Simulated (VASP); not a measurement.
# Si6Ge (Pm-3m) in VASP: single point with PBE

Aim: the single point of Si6Ge with PBE.

Program: VASP 6.6.1. These are calculated values, not measurements. Logs are shortened: lines on timing, memory, paths and dates and some standing lists are left out, and cuts for length are marked.

### Step 1. The cell of the first run

The structure is cubic, space group Pm-3m (No. 221). The conventional cell has a = 5.736 Å, b = 5.736 Å, c = 5.736 Å, α = 90.00°, β = 90.00°, γ = 90.00°. Si (site symmetry 4mm) has 5 Si at 2.29 to 2.44 Å within 3.0 Å. Within 5.5 Å of Ge (site symmetry m-3m) lie 24 Si at 4.21 Å.

The cell was generated, and may not be a known phase.

### Step 2. Single point, PBE

Input file INCAR:

```
ALGO = Normal ; EDIFF = 1E-6
ENCUT = 500 ; GGA = PE
GGA_COMPAT = F ; ISIF = 2
ISMEAR = 0 ; LASPH = T
LCHARG = F ; LREAL = F
LWAVE = F ; NBANDS = 28
NELM = 120 ; PREC = Accurate
SIGMA = 0.2
```

Input file KPOINTS:

```
k-points
0
Gamma
  4 4 4
```

Input file POSCAR:

```
Si6Ge
1.0
    5.7356946524      0.0000000000      0.0000000000
    0.0000000000      5.7356946524      0.0000000000
    0.0000000000      0.0000000000      5.7356946524
Si Ge
6 1
Direct
    0.1996893582      0.5000000000      0.5000000000
    0.5000000000      0.1996893582      0.5000000000
    0.8003106418      0.5000000000      0.5000000000
    0.5000000000      0.8003106418      0.5000000000
    0.5000000000      0.5000000000      0.1996893582
    0.5000000000      0.5000000000      0.8003106418
    0.0000000000      0.0000000000      0.0000000000
```

Potentials or basis: VASP PAW PBE potentials, release 64 (Si, Ge_d).

The run is started by

```console
$ cat potpaw_PBE.64/Si/POTCAR potpaw_PBE.64/Ge_d/POTCAR > POTCAR
$ mpirun -np 1 vasp_std > vasp.out
```

OUTCAR:

```text
EDIFF = 1E-6
   ENCUT = 500
   GGA = PE
   ISIF = 2
   ISMEAR = 0
   LASPH = T
   LREAL = F
   NELM = 120
   PREC = Accurate

 ion  position               nearest neighbor table
   1  0.200  0.500  0.500-   3 2.29   2 2.44   4 2.44   5 2.44   6 2.44
   2  0.500  0.200  0.500-   4 2.29   3 2.44   1 2.44   5 2.44   6 2.44
   3  0.800  0.500  0.500-   1 2.29   2 2.44   4 2.44   5 2.44   6 2.44
   4  0.500  0.800  0.500-   2 2.29   1 2.44   3 2.44   5 2.44   6 2.44
   5  0.500  0.500  0.200-   6 2.29   2 2.44   3 2.44   4 2.44   1 2.44
   6  0.500  0.500  0.800-   5 2.29   2 2.44   3 2.44   4 2.44   1 2.44
   7  0.000  0.000  0.000-

  LATTYP: Found a simple cubic cell.
 ALAT       =     5.7356946524

  Lattice vectors:

 A1 = (   5.7356946524,   0.0000000000,   0.0000000000)
 A2 = (   0.0000000000,   5.7356946524,   0.0000000000)
 A3 = (   0.0000000000,   0.0000000000,   5.7356946524)

Analysis of symmetry for initial positions (statically):
=====================================================================
 Subroutine PRICEL returns:
 Original cell was already a primitive cell.

 Routine SETGRP: Setting up the symmetry group for a
 simple cubic supercell.

 Subroutine GETGRP returns: Found 48 space group operations
 (whereof 48 operations were pure point group operations)
 out of a pool of 48 trial point group operations.

The static configuration has the point symmetry O_h .

Analysis of symmetry for dynamics (positions and initial velocities):
=====================================================================
 Subroutine PRICEL returns:
 Original cell was already a primitive cell.

 Routine SETGRP: Setting up the symmetry group for a
 simple cubic supercell.

 Subroutine GETGRP returns: Found 48 space group operations
 (whereof 48 operations were pure point group operations)
 out of a pool of 48 trial point group operations.

The dynamic configuration has the point symmetry O_h .

 Subroutine INISYM returns: Found 48 space group operations
 (whereof 48 operations are pure point group operations),
 and found     1 'primitive' translations

----------------------------------------------------------------------------------------

                                     Primitive cell

  volume of cell :     188.6940

  direct lattice vectors                    reciprocal lattice vectors
     5.735694652  0.000000000  0.000000000     0.174346799  0.000000000  0.000000000
     0.000000000  5.735694652  0.000000000     0.000000000  0.174346799  0.000000000
     0.000000000  0.000000000  5.735694652     0.000000000  0.000000000  0.174346799

  length of vectors
     5.735694652  5.735694652  5.735694652     0.174346799  0.174346799  0.174346799

  position of ions in fractional coordinates (direct lattice)
     0.199689358  0.500000000  0.500000000
     0.500000000  0.199689358  0.500000000
     0.800310642  0.500000000  0.500000000
     0.500000000  0.800310642  0.500000000
     0.500000000  0.500000000  0.199689358
     0.500000000  0.500000000  0.800310642
     0.000000000  0.000000000  0.000000000

  ion indices of the primitive-cell ions
   primitive index   ion index
                 1           1
                 2           2
                 3           3
                 4           4
                 5           5
                 6           6
                 7           7

----------------------------------------------------------------------------------------

 KPOINTS: k-points

Automatic generation of k-mesh.
 Grid dimensions read from file:
 generate k-points for:    4    4    4

 Generating k-lattice:

  Cartesian coordinates                     Fractional coordinates (reciprocal lattice)
     0.043586700  0.000000000  0.000000000     0.250000000  0.000000000  0.000000000
     0.000000000  0.043586700  0.000000000     0.000000000  0.250000000  0.000000000
     0.000000000  0.000000000  0.043586700     0.000000000  0.000000000  0.250000000

  Length of vectors
     0.043586700  0.043586700  0.043586700

  Shift w.r.t. Gamma in fractional coordinates (k-lattice)
     0.000000000  0.000000000  0.000000000

 Subroutine IBZKPT returns following result:
 ===========================================

 Found     10 irreducible k-points:

 Following reciprocal coordinates:
            Coordinates               Weight
  0.000000  0.000000  0.000000      1.000000
  0.250000  0.000000  0.000000      6.000000
  0.500000  0.000000  0.000000      3.000000
  0.250000  0.250000  0.000000     12.000000
  0.500000  0.250000  0.000000     12.000000
  0.500000  0.500000  0.000000      3.000000
  0.250000  0.250000  0.250000      8.000000
  0.500000  0.250000  0.250000     12.000000
  0.500000  0.500000  0.250000      6.000000
  0.500000  0.500000  0.500000      1.000000
   k-points           NKPTS =     10   k-points in BZ     NKDIM =     10   number of bands    NBANDS=     28
   number of dos      NEDOS =    301   number of ions     NIONS =      7
   total plane-waves  NPLWV =  74088
   dimension x,y,z NGX =    42 NGY =   42 NGZ =   42
   dimension x,y,z NGXF=    84 NGYF=   84 NGZF=   84
   ions per type =               6   1
   NGX,Y,Z   is equivalent  to a cutoff of  12.17, 12.17, 12.17 a.u.
   NGXF,Y,Z  is equivalent  to a cutoff of  24.35, 24.35, 24.35 a.u.
 SYSTEM =  unknown system
   PREC   = accura    normal or accurate (medium, high low for compatibility)
   ISTART =      0    job   : 0-new  1-cont  2-samecut
   ICHARG =      2    charge: 1-file 2-atom 10-const
   ISPIN  =      1    spin polarized calculation?
   LNONCOLLINEAR =      F non collinear calculations
   LSORBIT =      F    spin-orbit coupling
   LASPH  =      T    aspherical Exc in radial PAW
   ENCUT  =  500.0 eV  36.75 Ry    6.06 a.u.  10.46 10.46 10.46*2*pi/ulx,y,z
   NELM   =    120;   NELMIN=  2; NELMDL= -5     # of ELM steps
   EDIFF  = 0.1E-05   stopping-criterion for ELM
   LREAL  =      F    real-space projection
   EDIFFG = 0.1E-04   stopping-criterion for IOM
   NSW    =      0    number of steps for IOM
   IBRION =     -1    ionic relax: 0-MD 1-quasi-New 2-CG
   NFREE  =      0    steps in history (QN), initial steepest desc. (CG)
   ISIF   =      2    stress and relaxation
   ISYM   =      2    0-nonsym 1-usesym 2-fastsym
   POTIM  = 0.5000    time-step for ionic-motion
   TEBEG  =    0.0;   TEEND  =   0.0 temperature during run
   PSTRESS=    0.0 pullay stress
   NELECT =      38.0000    total number of electrons
   NUPDOWN=      -1.0000    fix difference up-down
   EMIN   =  10.00;   EMAX   =-10.00  energy-range for DOS
   EFERMI =   0.00;   METHOD = LEGACY
   ISMEAR =     0;   SIGMA  =   0.20  broadening in eV -4-tet -1-fermi 0-gaus
   EFERMI_NEDOS =   21; number of points for ismear=-14 and -15
   IALGO  =     38    algorithm
   IMIX   =      4    mixing-type and parameters
     AMIX     =   0.40;   BMIX     =  1.00
     AMIX_MAG =   1.60;   BMIX_MAG =  1.00
  volume/ion in A,a.u.               =      26.96       181.91
  Fermi-wavevector in a.u.,A,eV,Ry     =   0.959585  1.813352 12.528284  0.920803
  Thomas-Fermi vector in A             =   2.088794
   LORBIT       =      0    0 simple, 1 ext, 2 COOP (PROOUT), +10 PAW based schemes
   GGA     = PE    functional components
   LHFCALC =     F    Hartree Fock is set to
   AEXX    =    0.0000 exact exchange contribution
   IVDW    =     0    specifies the selected vdW correction
   LEPSILON=     F    determine dielectric tensor
   LRPA    =     F    only Hartree local field effects (RPA)
 non-spin polarized calculation
 Gauss-broadening in eV      SIGMA  =   0.20
  energy-cutoff  :      500.00
  volume of cell :      188.69
 maximum number of plane-waves:      4828
 NGX is ok and might be reduce to    42

 number of electron      37.9999998 magnetization

 Free energy of the ion-electron system (eV)
  ---------------------------------------------------
  ext. energy  EPLUGINS =         0.00000000
  ---------------------------------------------------
  free energy    TOTEN  =       -29.16467514 eV

  energy without entropy =      -29.03170115  energy(sigma->0) =      -29.09818815

 E-fermi :   3.7510     XC(G=0):  -8.3407

 val. band max:        3.7407027990   @ k =   0.2500   0.2500   0.2500
 cond. band min:       3.7760696157   @ k =   0.5000   0.0000   0.0000
 fundamental gap:      0.0353668166
 Fermi energy:         3.7509796345

 k-point     1 :       0.0000    0.0000    0.0000
  band No.  band energies     occupation
      1     -21.5158      2.00000
      2     -21.5158      2.00000
      3     -21.5158      2.00000
      4     -21.5154      2.00000
      5     -21.5154      2.00000
      6      -9.7503      2.00000
[... 20 lines left out ...]
     27       6.6724      0.00000
     28       6.9489      0.00000

 k-point     2 :       0.2500    0.0000    0.0000
  band No.  band energies     occupation
      1     -21.5158      2.00000
      2     -21.5158      2.00000
      3     -21.5158      2.00000
      4     -21.5154      2.00000
      5     -21.5154      2.00000
      6      -9.6570      2.00000
[... 20 lines left out ...]
     27       7.1394      0.00000
     28       7.5815      0.00000

 k-point     3 :       0.5000    0.0000    0.0000
  band No.  band energies     occupation
      1     -21.5158      2.00000
      2     -21.5158      2.00000
      3     -21.5158      2.00000
      4     -21.5154      2.00000
      5     -21.5154      2.00000
      6      -9.5505      2.00000
[... 20 lines left out ...]
     27       7.5357      0.00000
     28       7.6468      0.00000

 k-point     4 :       0.2500    0.2500    0.0000
  band No.  band energies     occupation
      1     -21.5158      2.00000
      2     -21.5158      2.00000
      3     -21.5158      2.00000
      4     -21.5154      2.00000
      5     -21.5154      2.00000
      6      -9.5612      2.00000
[... 20 lines left out ...]
     27       6.2445      0.00000
     28       7.4582      0.00000

 k-point     5 :       0.5000    0.2500    0.0000
  band No.  band energies     occupation
      1     -21.5158      2.00000
      2     -21.5158      2.00000
      3     -21.5158      2.00000
      4     -21.5154      2.00000
      5     -21.5154      2.00000
      6      -9.4513      2.00000
[... 20 lines left out ...]
     27       7.3748      0.00000
     28       7.5078      0.00000

 k-point     6 :       0.5000    0.5000    0.0000
  band No.  band energies     occupation
      1     -21.5158      2.00000
      2     -21.5158      2.00000
      3     -21.5158      2.00000
      4     -21.5154      2.00000
      5     -21.5154      2.00000
      6      -9.3370      2.00000
[... 20 lines left out ...]
     27       7.3847      0.00000
     28       7.5938      0.00000

 k-point     7 :       0.2500    0.2500    0.2500
  band No.  band energies     occupation
      1     -21.5158      2.00000
      2     -21.5158      2.00000
      3     -21.5158      2.00000
      4     -21.5154      2.00000
      5     -21.5154      2.00000
      6      -9.4622      2.00000
[... 20 lines left out ...]
     27       6.2917      0.00000
     28       6.3470      0.00000

 k-point     8 :       0.5000    0.2500    0.2500
  band No.  band energies     occupation
      1     -21.5158      2.00000
      2     -21.5158      2.00000
      3     -21.5158      2.00000
      4     -21.5154      2.00000
      5     -21.5154      2.00000
      6      -9.3481      2.00000
[... 20 lines left out ...]
     27       7.2496      0.00000
     28       7.4227      0.00000

 k-point     9 :       0.5000    0.5000    0.2500
  band No.  band energies     occupation
      1     -21.5158      2.00000
      2     -21.5158      2.00000
      3     -21.5158      2.00000
      4     -21.5154      2.00000
      5     -21.5154      2.00000
      6      -9.2280      2.00000
[... 20 lines left out ...]
     27       6.9496      0.00000
     28       6.9496      0.00000

 k-point    10 :       0.5000    0.5000    0.5000
  band No.  band energies     occupation
      1     -21.5158      2.00000
      2     -21.5158      2.00000
      3     -21.5158      2.00000
      4     -21.5154      2.00000
      5     -21.5154      2.00000
      6      -9.0999      2.00000
[... 20 lines left out ...]
     27       6.3087      0.00000
     28       6.3087      0.00000

------------------------ aborting loop because EDIFF is reached ----------------------------------------

  FORCE on cell =-STRESS in cart. coord.  units (eV):
  Direction    XX          YY          ZZ          XY          YZ          ZX
  --------------------------------------------------------------------------------------
  -------------------------------------------------------------------------------------
  Total        0.5780307      0.5780307      0.5780307     -0.0000000     -0.0000000     -0.0000000
  in kB        4.9079876      4.9079876      4.9079876     -0.0000000     -0.0000000     -0.0000000
  external PRESSURE =       4.9079876 kB  Pullay stress =       0.0000000 kB

 VOLUME and BASIS-vectors are now :
 -----------------------------------------------------------------------------
  energy-cutoff  :      500.00
  volume of cell :      188.69
      direct lattice vectors                 reciprocal lattice vectors
     5.735694652  0.000000000  0.000000000     0.174346799  0.000000000  0.000000000
     0.000000000  5.735694652  0.000000000     0.000000000  0.174346799  0.000000000
     0.000000000  0.000000000  5.735694652     0.000000000  0.000000000  0.174346799

 POSITION                                       TOTAL-FORCE (eV/Angst)
 -----------------------------------------------------------------------------------
      1.14536      2.86785      2.86785         0.006501      0.000000      0.000000
      2.86785      1.14536      2.86785         0.000000      0.006501      0.000000
      4.59034      2.86785      2.86785        -0.006501      0.000000     -0.000000
      2.86785      4.59034      2.86785        -0.000000     -0.006501     -0.000000
      2.86785      2.86785      1.14536         0.000000      0.000000      0.006501
      2.86785      2.86785      4.59034        -0.000000      0.000000     -0.006501
      0.00000      0.00000      0.00000         0.000000      0.000000      0.000000
 -----------------------------------------------------------------------------------
    total drift:                               -0.000000      0.000000      0.000000

  FREE ENERGIE OF THE ION-ELECTRON SYSTEM (eV)
  ---------------------------------------------------
  free  energy   TOTEN  =       -29.1646751420 eV

  energy  without entropy=      -29.0317011539  energy(sigma->0) =      -29.09818815
```

It took 63 s on 1 thread of Intel Xeon 8481C, shared host; peak memory 0.27 GiB.

Results:

| Item | Value |
| --- | --- |
| Free energy | -29.1647 eV |
| Pressure | 0.5 GPa |
| Largest force | 0.007 eV/Å |
| Band gap on the k mesh | zero (bands 19 and 20 overlap by 0.99 eV) |

Forces in eV/Å, atoms in the order of the input:
```
Si   0.007  0.000  0.000
Si   0.000  0.007  0.000
Si  -0.007  0.000  0.000
Si   0.000 -0.007  0.000
Si   0.000  0.000  0.007
Si   0.000  0.000 -0.007
Ge   0.000  0.000  0.000
```

The gap in the log of VASP goes by the Fermi energy; the results here count the filled bands.